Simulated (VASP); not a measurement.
TeAs2:

```
Te As
1.0
    -3.55645    3.55645    2.94052
     3.55645   -3.55645    2.94052
     3.55645    3.55645   -2.94052
Te As
2 4
Direct
  0.75000 0.25000 0.50000
  0.00000 0.00000 0.00000
  0.37500 0.62500 0.25000
  0.37500 0.12500 0.75000
  0.37500 0.62500 0.75000
  0.87500 0.62500 0.25000
```

- Program: VASP 6.6.1
- Task: relaxation of cell and atoms
- Functional: r2SCAN
- Potentials or basis: VASP PAW PBE potentials, release 64 (Te, As)
- Cutoff: 600 eV
- k mesh: 8 × 8 × 8
- Occupations: gaussian, width 0.1 eV
- Spin: no spin polarisation

At the start: pressure -1.8 GPa; volume 24.80 Å³/atom.

Problem. Where does the relaxation end?

Solution. Over 5 steps the energy falls by 5.9 meV/atom and the volume is 24.31 Å³/atom (-1.9 %); space group I4_1/amd (No. 141, to 0.1 Å) before and after.

Step by step:
| step | energy change (eV) | largest force (eV/Å) | pressure (GPa) | volume (Å³) |
| --- | --- | --- | --- | --- |
| 1 | 0.0000 | 0.0000 | -1.80 | 148.77 |
| 2 | -0.0241 | 0.0000 | 1.27 | 142.85 |
| 3 | -0.0317 | 0.0000 | 0.22 | 144.74 |
| 4 | -0.0340 | 0.0000 | 0.13 | 145.17 |
| 5 | -0.0354 | 0.0000 | -0.02 | 145.88 |

Final structure:
```
Te As
1.0
    -3.56478    3.56478    2.86999
     3.56478   -3.56478    2.86999
     3.56478    3.56478   -2.86999
Te As
2 4
Direct
  0.75000 0.25000 0.50000
  0.00000 0.00000 0.00000
  0.37500 0.62500 0.25000
  0.37500 0.12500 0.75000
  0.37500 0.62500 0.75000
  0.87500 0.62500 0.25000
```

Caveat: the PAW data sets were made with another functional, which shifts forces and pressure a little.

Timing: the r2SCAN cell relaxation behind this (6 atoms in its input) took 26 min (wall time) on 4 MPI ranks of virtual AMD Turin. Launch command: `mpirun -np 4 vasp_std > vasp.out`. The host was shared with other jobs, which can slow a run.
